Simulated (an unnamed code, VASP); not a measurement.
# Two plane-wave programs on CoSi

The input INCAR:

```
SYSTEM = CoSi
ALGO     = Normal         ! electronic algorithm
EDIFF    = 1E-6           ! SCF threshold, eV
ENCUT    = 600            ! plane-wave cutoff, eV
GGA      = PE             ! functional
GGA_COMPAT= .False.      
ISIF     = 2              ! what is computed and relaxed
ISMEAR   = -1             ! smearing method
LASPH    = .True.         ! aspherical terms in the spheres
LCHARG   = .False.        ! write CHGCAR
LREAL    = .False.        ! projectors in reciprocal space
LWAVE    = .False.        ! write WAVECAR
NBANDS   = 36             ! bands
NELM     = 120            ! most SCF steps
PREC     = Accurate       ! precision mode
SIGMA    = 0.05           ! smearing width, eV
```

KPOINTS

```
k-points
0
Gamma
  7 7 7
  0 0 0
```

File POSCAR:

```
CoSi
1.0
    4.4380000000      0.0000000000      0.0000000000
    0.0000000000      4.4380000000      0.0000000000
    0.0000000000      0.0000000000      4.4380000000
Co Si
4 4
Direct
    0.1400000000      0.1400000000      0.1400000000
    0.3600000000      0.8600000000      0.6400000000
    0.6400000000      0.3600000000      0.8600000000
    0.8600000000      0.6400000000      0.3600000000
    0.8430000000      0.8430000000      0.8430000000
    0.6570000000      0.1570000000      0.3430000000
    0.3430000000      0.6570000000      0.1570000000
    0.1570000000      0.3430000000      0.6570000000
```

Input for the unnamed code:

```yaml
crystal:
  lattice:
    - [4.438, 0.0, 0.0]
    - [0.0, 4.438, 0.0]
    - [0.0, 0.0, 4.438]
  atoms:
    - { symbol: Co, position: [0.14, 0.14, 0.14] }
    - { symbol: Co, position: [0.36, 0.86, 0.64] }
    - { symbol: Co, position: [0.64, 0.36, 0.86] }
    - { symbol: Co, position: [0.86, 0.64, 0.36] }
    - { symbol: Si, position: [0.843, 0.843, 0.843] }
    - { symbol: Si, position: [0.657, 0.157, 0.343] }
    - { symbol: Si, position: [0.343, 0.657, 0.157] }
    - { symbol: Si, position: [0.157, 0.343, 0.657] }
  symmetry: { tolerance: 0.0003 }
hamiltonian:
  xc: pbe
  pseudopotentials: { kind: paw, paw: { folder: soft_1 } }
basis:
  ecutwfc: 420
magnetization:
  spin_polarized: false
scf:
  occupations: { method: fermi_dirac, width: 0.05 }
kpoints:
  mp_grid: { grid: [7, 7, 7], shift: [0, 0, 0] }
output:
  forces: true
  stress: true
  eigenvalues: true
  write_density: true
  write_potential: true
  elf: true
  volumetric_format: npy
```

Alike in both runs: task single point; functional PBE; k mesh 7 × 7 × 7; occupations fermi-dirac, width 0.05 eV; no spin polarisation.

|  | VASP | unnamed code |
| --- | --- | --- |
| version | VASP 6.6.1 | unnamed code |
| potentials or method | VASP PAW PBE potentials, release 64 (Co, Si) | PAW plane waves |
| plane-wave cutoff (eV) | 600 | 420 |
| valence electrons in the cell | 52 | 84 |

|  | VASP | unnamed code | unnamed code less VASP |
| --- | --- | --- | --- |
| pressure (GPa) | -0.4 | -0.2 | +0.17 |
| rms of the force components (eV/Å) | 0.112 | 0.109 | -0.0028 |

Atom by atom the forces differ by 0.003 eV/Å (rms over components). The functional is the same, so the differences come from potentials, cutoffs and numerics. VASP's potentials hold 52 valence electrons a cell and the unnamed code's 84, so a difference there can come from the potentials and not from the codes.

Run times:

|  | unnamed code | VASP |
| --- | --- | --- |
| wall time | 2.7 s | not given |
| run on | 2 threads | 1 core |
| processor | AMD EPYC 9R45 (Zen 5) | virtual AMD Turin |
| launch command | `dft run input.yaml --threads 2 --pin off --max-ram 5632MiB --backend cpu --events-out ev --progress --plain --runs-dir out` | `mpirun -np 1 vasp_std > vasp.out` |

Each time is that of a single run on a host shared with other jobs, which can slow it. A run may also have computed things that aren't shown. The unnamed code was a development build. These times show the scale of the cost.
